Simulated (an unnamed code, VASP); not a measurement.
LiGe16: VASP beside the unnamed code

```
Ge Li
1.0
     0.00000    5.66000    5.66000
     5.66000    0.00000    5.66000
     5.66000    5.66000    0.00000
Ge Li
16 1
Direct
  0.99622 0.00137 0.00116
  0.12708 0.12296 0.12291
  0.00184 0.99433 0.50194
  0.12701 0.12304 0.62695
  0.00220 0.50218 0.99336
  0.12716 0.62717 0.12283
  0.00205 0.50204 0.50216
  0.12528 0.62540 0.62447
  0.50127 0.00129 0.00108
  0.62490 0.12486 0.12518
  0.50119 0.00122 0.49649
  0.62310 0.12311 0.62688
  0.50137 0.49618 0.00118
  0.62294 0.62710 0.12290
  0.49421 0.50188 0.50198
  0.62301 0.62704 0.62697
  0.87635 0.37683 0.37244
```

Alike in both runs: functional PBE; dispersion D3(BJ); k mesh 2 × 2 × 2; occupations fermi-dirac, width 0.15 eV; no spin polarisation.

The unnamed code relaxed the structure, and its values are those at the end. VASP's run is a single point on that final structure, the one shown.

|  | VASP | unnamed code |
| --- | --- | --- |
| version | VASP 6.6.1 | unnamed code |
| potentials or method | VASP PAW PBE potentials, release 64 (Ge_d, Li_sv) | scalar-relativistic, plane waves, PAW |
| plane-wave cutoff (eV) | 520 | 420 |
| valence electrons in the cell | 227 | 227 |

|  | VASP | unnamed code | unnamed code less VASP |
| --- | --- | --- | --- |
| rms of the force components (eV/Å) | 0.034 | 0.033 | -0.0004 |

The k mesh is coarse, so the values compare programs but aren't converged. Noted on VASP's run: the cutoff is under 1.25 times that of the potentials, so the pressure is a little rough.

Run times:

- unnamed code: 27 s of wall time on 2 threads of an AMD EPYC 7R43 (Zen 3), started by `dft run input.yaml --threads 2 --pin off --max-ram 5120MiB --backend cpu --events-out ev --progress --plain --runs-dir out`.

Each run was timed once on a shared host, so it is rough. The unnamed code's time covers its whole relaxation, of 3 steps. The unnamed code was a development build.
